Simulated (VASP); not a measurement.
A run of VASP 6.6.1 is set up as follows.

Contents of INCAR:

```
SYSTEM = GaAs
ALGO     = Normal         ! electronic algorithm
EDIFF    = 1E-6           ! SCF threshold, eV
ENCUT    = 500            ! plane-wave cutoff, eV
GGA      = PE             ! functional
GGA_COMPAT= .False.      
ISIF     = 2              ! what is computed and relaxed
ISMEAR   = 0              ! smearing method
LASPH    = .True.         ! aspherical terms in the spheres
LCHARG   = .False.        ! write CHGCAR
LREAL    = .False.        ! projectors in reciprocal space
LWAVE    = .False.        ! write WAVECAR
NBANDS   = 16             ! bands
NELM     = 120            ! most SCF steps
PREC     = Accurate       ! precision mode
SIGMA    = 0.01           ! smearing width, eV
```

The input KPOINTS:

```
k-points
0
Gamma
  10 10 10
  0 0 0
```

Contents of POSCAR:

```
GaAs
1.0
    0.0000000000      2.7604990877      2.9650287926
    2.7604990877      0.0000000000      2.9650287926
    2.7604990877      2.7604990877      0.0000000000
Ga As
1 1
Direct
    0.0000000000      0.0000000000      0.0000000000
    0.2500000000      0.2500000000      0.2500000000
```

Potentials or basis: VASP PAW PBE potentials, release 64 (Ga_d, As).

Command:

```sh
$ cat potpaw_PBE.64/Ga_d/POTCAR potpaw_PBE.64/As/POTCAR > POTCAR
$ mpirun -np 1 vasp_std > vasp.out
```

Task: Estimate the band gap on the k mesh.

Result: 0.32 eV.

Task: Predict the pressure.

Result: 3.4 GPa.

Stress tensor (GPa, compression positive):
```
4.97 0.00 0.00
0.00 4.97 0.00
0.00 0.00 0.18
```

Caveat: the cell stands under pressure; semilocal functionals underestimate gaps, and a narrow one can read as zero. A k mesh can miss the band edges.

The PBE single point behind this (2 atoms in its input) took 73 s on one MPI rank of Intel Xeon 8259CL. The host was shared, so the time is rough.
